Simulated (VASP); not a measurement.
CaO: single point with PBEsol

The system is CaO.

```
O Ca
1.0
     0.00000    4.76760    4.76760
     4.76760    0.00000    4.76760
     4.82958    4.82958    0.00000
O Ca
8 8
Direct
  0.74599 0.24026 0.25354
  0.25499 0.75059 0.73813
  0.23301 0.74439 0.25777
  0.75095 0.25467 0.73821
  0.26059 0.23057 0.75518
  0.71535 0.76131 0.27279
  0.23919 0.25695 0.24755
  0.76139 0.76375 0.74106
  0.98398 0.01217 0.00490
  0.49698 0.49078 0.50719
  0.98552 0.00038 0.51727
  0.50203 0.50417 0.99473
  0.98659 0.50512 0.00478
  0.48472 0.98976 0.50822
  0.48031 0.00983 0.00820
  0.01487 0.49240 0.50389
```

| Property | Result |
| --- | --- |
| Program | VASP 6.6.1 |
| Task | single point |
| Functional | PBEsol |
| Potentials or basis | VASP PAW PBE potentials, release 64 (O, Ca_sv) |
| Cutoff | 600 eV |
| k mesh | 1 × 1 × 1, shifted |
| Occupations | fermi-dirac, width 0.05 eV |
| Spin | collinear spin |
| Starting moments | [0.125, 0.125, 0.125, 0.125, 0.125, 0.125, 0.125, 0.125, 0.125, 0.125, 0.125, 0.125, 0.125, 0.125, 0.125, 0.125] μB |

The largest force is 1.174 eV/Å. The net moment is 0.92 μB per cell, the site moments are O -0.01; Ca +0.06, +0.05, +0.04, +0.07 (each value once) μB and the valence electrons inside the program's atomic spheres are O 4.99, 5.00, 5.01 (each value once); Ca 8.28, 8.29, 8.32, 8.27 (each value once).

Forces on the atoms (eV/Å):
```
O    0.254 -0.387  0.429
O    0.419  0.190 -0.753
O   -0.236  0.090  0.586
O    0.459  0.404 -0.303
O    0.650 -0.563 -0.226
O   -1.105  0.100  0.382
O    0.063  0.074  0.270
O    0.036  0.117 -1.150
Ca  -0.350  0.434 -0.344
Ca   0.032 -0.221  0.331
Ca  -0.594 -0.328  0.499
Ca   0.265 -0.077 -0.306
Ca   0.134  0.327  0.091
Ca   0.064  0.189  0.817
Ca  -0.285  0.419 -0.039
Ca   0.196 -0.768 -0.283
```

Levels at points of the mesh, in eV from the Fermi level:
Spin up:
| k point | band 61 | band 62 | band 63 | band 64 | band 65 | band 66 | band 67 | band 68 | band 69 | band 70 |
| --- | --- | --- | --- | --- | --- | --- | --- | --- | --- | --- |
| (0.25, 0.25, 0.25) | -4.34 | -4.32 | -4.08 | -4.04 | -0.03 | 0.07 | 0.09 | 1.20 | 2.14 | 2.34 |
Spin down:
| k point | band 60 | band 61 | band 62 | band 63 | band 64 | band 65 | band 66 | band 67 | band 68 | band 69 |
| --- | --- | --- | --- | --- | --- | --- | --- | --- | --- | --- |
| (0.25, 0.25, 0.25) | -4.35 | -4.34 | -4.32 | -4.08 | -4.04 | 0.18 | 0.23 | 0.28 | 1.41 | 2.27 |

Wall time 2.2 min on 1 thread of Intel Xeon 8259CL, on a shared host, peak memory 0.5 GiB.

Caveat: the k points lie up to 1.14 Å⁻¹ apart, too coarse for converged energies, forces and pressures; the cell carries a net charge on a neutralising background, which shifts energy and pressure; the cell is charged against a uniform background, so pressure and absolute levels hang on convention; a moment this small can come from the mesh or the smearing; the PAW data sets were made with another functional, which shifts forces and pressure a little.
